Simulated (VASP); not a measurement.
# Li (Fm-3m) in VASP: further runs

The runs below take Li through relaxation of cell and atoms, single point, with LDA.

Program: VASP 6.6.1. These are calculated values, not measurements. Logs are shortened: lines on timing, memory, paths and dates and some standing lists are left out, and cuts for length are marked.

**1. The cell of the first run**

Symmetry: Fm-3m, No. 225, cubic system. Conventional cell: a = 4.237 Å, b = 4.237 Å, c = 4.237 Å, α = 90.00°, β = 90.00°, γ = 90.00°. Within 3.9 Å of Li (site symmetry m-3m) lie 12 Li at 3.00 Å.

This isn't the form of Li at room conditions, which is bcc.

**2. Relaxation of cell and atoms, LDA**

Contents of INCAR:

```
PREC     = Accurate       # precision mode
ENCUT    = 750            # plane-wave cutoff, eV
EDIFF    = 1E-7           # SCF threshold, eV
ISMEAR   = -1             # smearing method
SIGMA    = 0.08           # smearing width, eV
LREAL    = F              # projectors in reciprocal space
LASPH    = T              # aspherical terms in the spheres
NELM     = 120            # most SCF steps
ALGO     = Normal         # electronic algorithm
ISIF     = 3              # what is computed and relaxed
LWAVE    = F              # write WAVECAR
LCHARG   = F              # write CHGCAR
GGA      = CA             # functional
IBRION   = 2              # ionic algorithm
NSW      = 60             # ionic steps
EDIFFG   = -0.005         # ionic threshold
GGA_COMPAT= F            
NELMIN   = 4
```

Contents of KPOINTS:

```
Automatic mesh
0
Gamma
  16 16 16
```

Contents of POSCAR:

```
Li
1.0
    0.0000000000      2.1187289165      2.1187289165
    2.1187289165      0.0000000000      2.1187289165
    2.1187289165      2.1187289165      0.0000000000
Li
1
Direct
    0.0000000000      0.0000000000      0.0000000000
```

Potentials or basis: VASP PAW LDA potentials, release 64 (Li_sv).

The run is started by

```bash
> cat potpaw_LDA.64/Li_sv/POTCAR > POTCAR
> mpirun -np 1 vasp_std > vasp.out
```

OUTCAR:

```text
PREC = Accurate
   ENCUT = 750
   EDIFF = 1E-7
   ISMEAR = -1
   LREAL = F
   LASPH = T
   NELM = 120
   ISIF = 3
   GGA = CA
   IBRION = 2
   NSW = 60
   EDIFFG = -0.005
   NELMIN = 4

 ion  position               nearest neighbor table
   1  0.000  0.000  0.000-

  LATTYP: Found a face centered cubic cell.
 ALAT       =     4.2374578330

  Lattice vectors:

 A1 = (   0.0000000000,   2.1187289165,   2.1187289165)
 A2 = (   2.1187289165,   0.0000000000,   2.1187289165)
 A3 = (   2.1187289165,   2.1187289165,   0.0000000000)

Analysis of symmetry for initial positions (statically):
=====================================================================
 Subroutine PRICEL returns:
 Original cell was already a primitive cell.

 Routine SETGRP: Setting up the symmetry group for a
 face centered cubic supercell.

 Subroutine GETGRP returns: Found 48 space group operations
 (whereof 48 operations were pure point group operations)
 out of a pool of 48 trial point group operations.

The static configuration has the point symmetry O_h .

Analysis of symmetry for dynamics (positions and initial velocities):
=====================================================================
 Subroutine PRICEL returns:
 Original cell was already a primitive cell.

 Routine SETGRP: Setting up the symmetry group for a
 face centered cubic supercell.

 Subroutine GETGRP returns: Found 48 space group operations
 (whereof 48 operations were pure point group operations)
 out of a pool of 48 trial point group operations.

The dynamic configuration has the point symmetry O_h .

 Subroutine INISYM returns: Found 48 space group operations
 (whereof 48 operations are pure point group operations),
 and found     1 'primitive' translations

----------------------------------------------------------------------------------------

                                     Primitive cell

  volume of cell :      19.0220

  direct lattice vectors                    reciprocal lattice vectors
     0.000000000  2.118728916  2.118728916    -0.235990549  0.235990549  0.235990549
     2.118728916  0.000000000  2.118728916     0.235990549 -0.235990549  0.235990549
     2.118728916  2.118728916  0.000000000     0.235990549  0.235990549 -0.235990549

  length of vectors
     2.996335169  2.996335169  2.996335169     0.408747621  0.408747621  0.408747621

  position of ions in fractional coordinates (direct lattice)
     0.000000000  0.000000000  0.000000000

  ion indices of the primitive-cell ions
   primitive index   ion index
                 1           1

----------------------------------------------------------------------------------------

 KPOINTS: Automatic mesh

Automatic generation of k-mesh.
 Grid dimensions read from file:
 generate k-points for:   16   16   16

 Generating k-lattice:

  Cartesian coordinates                     Fractional coordinates (reciprocal lattice)
    -0.014749409  0.014749409  0.014749409     0.062500000  0.000000000  0.000000000
     0.014749409 -0.014749409  0.014749409     0.000000000  0.062500000  0.000000000
     0.014749409  0.014749409 -0.014749409     0.000000000  0.000000000  0.062500000

  Length of vectors
     0.025546726  0.025546726  0.025546726

  Shift w.r.t. Gamma in fractional coordinates (k-lattice)
     0.000000000  0.000000000  0.000000000

 Subroutine IBZKPT returns following result:
 ===========================================

 Found    145 irreducible k-points:

 Following reciprocal coordinates:
            Coordinates               Weight
  0.000000  0.000000  0.000000      1.000000
  0.062500  0.000000  0.000000      8.000000
  0.125000  0.000000  0.000000      8.000000
  0.187500  0.000000  0.000000      8.000000
  0.250000  0.000000  0.000000      8.000000
  0.312500  0.000000  0.000000      8.000000
[... 16 lines left out ...]
 -0.125000  0.062500  0.000000     24.000000
 -0.062500  0.062500  0.000000     12.000000
 [... further k-points ...]
   k-points           NKPTS =    145   k-points in BZ     NKDIM =    145   number of bands    NBANDS=      5
   number of dos      NEDOS =    301   number of ions     NIONS =      1
   total plane-waves  NPLWV =  21952
   dimension x,y,z NGX =    28 NGY =   28 NGZ =   28
   dimension x,y,z NGXF=    56 NGYF=   56 NGZF=   56
   ions per type =               1
   NGX,Y,Z   is equivalent  to a cutoff of  15.54, 15.54, 15.54 a.u.
   NGXF,Y,Z  is equivalent  to a cutoff of  31.07, 31.07, 31.07 a.u.
 SYSTEM =  unknown system
   PREC   = accura    normal or accurate (medium, high low for compatibility)
   ISTART =      0    job   : 0-new  1-cont  2-samecut
   ICHARG =      2    charge: 1-file 2-atom 10-const
   ISPIN  =      1    spin polarized calculation?
   LNONCOLLINEAR =      F non collinear calculations
   LSORBIT =      F    spin-orbit coupling
   LASPH  =      T    aspherical Exc in radial PAW
   ENCUT  =  750.0 eV  55.12 Ry    7.42 a.u.   6.69  6.69  6.69*2*pi/ulx,y,z
   NELM   =    120;   NELMIN=  4; NELMDL= -5     # of ELM steps
   EDIFF  = 0.1E-06   stopping-criterion for ELM
   LREAL  =      F    real-space projection
   EDIFFG = -.5E-02   stopping-criterion for IOM
   NSW    =     60    number of steps for IOM
   IBRION =      2    ionic relax: 0-MD 1-quasi-New 2-CG
   NFREE  =      1    steps in history (QN), initial steepest desc. (CG)
   ISIF   =      3    stress and relaxation
   ISYM   =      2    0-nonsym 1-usesym 2-fastsym
   POTIM  = 0.5000    time-step for ionic-motion
   TEBEG  =    0.0;   TEEND  =   0.0 temperature during run
   PSTRESS=    0.0 pullay stress
   NELECT =       3.0000    total number of electrons
   NUPDOWN=      -1.0000    fix difference up-down
   EMIN   =  10.00;   EMAX   =-10.00  energy-range for DOS
   EFERMI =   0.00;   METHOD = LEGACY
   ISMEAR =    -1;   SIGMA  =   0.08  broadening in eV -4-tet -1-fermi 0-gaus
   EFERMI_NEDOS =   21; number of points for ismear=-14 and -15
   IALGO  =     38    algorithm
   IMIX   =      4    mixing-type and parameters
     AMIX     =   0.40;   BMIX     =  1.00
     AMIX_MAG =   1.60;   BMIX_MAG =  1.00
  volume/ion in A,a.u.               =      19.02       128.37
  Fermi-wavevector in a.u.,A,eV,Ry     =   0.884497  1.671458 10.644321  0.782336
  Thomas-Fermi vector in A             =   2.005405
   LORBIT       =      0    0 simple, 1 ext, 2 COOP (PROOUT), +10 PAW based schemes
   GGA     = CA    functional components
   LHFCALC =     F    Hartree Fock is set to
   AEXX    =    0.0000 exact exchange contribution
   IVDW    =     0    specifies the selected vdW correction
   LEPSILON=     F    determine dielectric tensor
   LRPA    =     F    only Hartree local field effects (RPA)
 conjugate gradient relaxation of ions
 non-spin polarized calculation
  energy-cutoff  :      750.00
  volume of cell :       19.02
 maximum number of plane-waves:       905
   NGX = 13   NGY = 13   NGZ = 13

--------------------------------------- Ionic step        1  -------------------------------------------

 number of electron       3.0000002 magnetization

 Free energy of the ion-electron system (eV)
  ---------------------------------------------------
  ext. energy  EPLUGINS =         0.00000000
  ---------------------------------------------------
  free energy    TOTEN  =        -2.05325817 eV

  energy without entropy =       -2.04406622  energy(sigma->0) =       -2.04866219

------------------------ aborting loop because EDIFF is reached ----------------------------------------

  FORCE on cell =-STRESS in cart. coord.  units (eV):
  Direction    XX          YY          ZZ          XY          YZ          ZX
  --------------------------------------------------------------------------------------
  -------------------------------------------------------------------------------------
  Total       -0.0251323     -0.0251323     -0.0251323      0.0000000     -0.0000000      0.0000000
  in kB       -2.1168366     -2.1168366     -2.1168366      0.0000000     -0.0000000      0.0000000
  external PRESSURE =      -2.1168366 kB  Pullay stress =       0.0000000 kB
[... 55 lines left out ...]
  energy  without entropy=       -2.0441586656  energy(sigma->0) =       -2.04874814

--------------------------------------- Ionic step        3  -------------------------------------------

 number of electron       3.0000002 magnetization

 Free energy of the ion-electron system (eV)
  ---------------------------------------------------
  ext. energy  EPLUGINS =         0.00000000
  ---------------------------------------------------
  free energy    TOTEN  =        -2.05342999 eV

  energy without entropy =       -2.04428715  energy(sigma->0) =       -2.04885857

 E-fermi :   0.8137     XC(G=0):  -7.3413

 val. band max:        0.8021402546   @ k =   0.5000   0.0625   0.0000
 cond. band min:       0.8484351820   @ k =   0.4375   0.3125   0.0000
 fundamental gap:      0.0462949275
 Fermi energy:         0.8136791338

 k-point     1 :       0.0000    0.0000    0.0000
  band No.  band energies     occupation
      1     -44.6691      2.00000
      2      -2.7749      2.00000
      3      15.7311      0.00000
      4      15.7311      0.00000
      5      15.7311      0.00000

 k-point     2 :       0.0625    0.0000    0.0000
  band No.  band energies     occupation
      1     -44.6681      2.00000
      2      -2.7045      2.00000
      3      14.9537      0.00000
      4      15.5675      0.00000
      5      15.5675      0.00000
[... 169 lines left out ...]
 k-point    24 :      -0.0625    0.0625    0.0000
  band No.  band energies     occupation
      1     -44.6664      2.00000
      2      -2.5871      2.00000
      3      14.2794      0.00000
      4      14.5307      0.00000
      5      15.7995      0.00000

 [... further k-points ...]

------------------------ aborting loop because EDIFF is reached ----------------------------------------

  FORCE on cell =-STRESS in cart. coord.  units (eV):
  Direction    XX          YY          ZZ          XY          YZ          ZX
  --------------------------------------------------------------------------------------
  -------------------------------------------------------------------------------------
  Total        0.0001220      0.0001220      0.0001220     -0.0000000     -0.0000000     -0.0000000
  in kB        0.0104210      0.0104210      0.0104210     -0.0000000     -0.0000000     -0.0000000
  external PRESSURE =       0.0104210 kB  Pullay stress =       0.0000000 kB
[... 16 lines left out ...]
  FREE ENERGIE OF THE ION-ELECTRON SYSTEM (eV)
  ---------------------------------------------------
  free  energy   TOTEN  =        -2.0534299944 eV

  energy  without entropy=       -2.0442871499  energy(sigma->0) =       -2.04885857

 reached required accuracy - stopping structural energy minimisation
```

Run time: 32 s. Hardware: 1 thread of Intel Xeon 8481C, shared host; peak memory 0.14 GiB.

What came out:

```
Free energy                           : -2.0534 eV
Relaxed volume                        : 18.76 Å³/atom
Relaxed cell                          : a = 2.983 Å, b = 2.983 Å, c = 2.983 Å, α = 60.00°, β = 60.00°, γ = 60.00°
Space group after relaxing (to 0.1 Å) : Fm-3m (No. 225)
Energy gained by relaxing             : 0.2 meV/atom
Ionic steps                           : 3
Pressure after relaxing               : 0.0 GPa
Band gap on the k mesh                : zero (an odd number of electrons rules out a gap without spin polarisation)
```

The path:
```csv
step,energy change (eV),largest force (eV/Å),pressure (GPa),volume (Å³)
1,0.0000,0.0000,-0.21,19.02
2,-0.0001,0.0000,-0.16,18.95
3,-0.0002,0.0000,0.00,18.76
```

Final structure:
```cif
data_structure
_symmetry_space_group_name_H-M 'P 1'
_symmetry_Int_Tables_number 1
_cell_length_a 2.9827
_cell_length_b 2.9827
_cell_length_c 2.9827
_cell_angle_alpha 60.000
_cell_angle_beta 60.000
_cell_angle_gamma 60.000
_cell_volume 18.76
loop_
_atom_site_label
_atom_site_type_symbol
_atom_site_fract_x
_atom_site_fract_y
_atom_site_fract_z
_atom_site_occupancy
Li1 Li 0.00000 0.00000 0.00000 1
```

[end of part 1 of 2]

The gap in the log of VASP goes by the Fermi energy; the results here count the filled bands.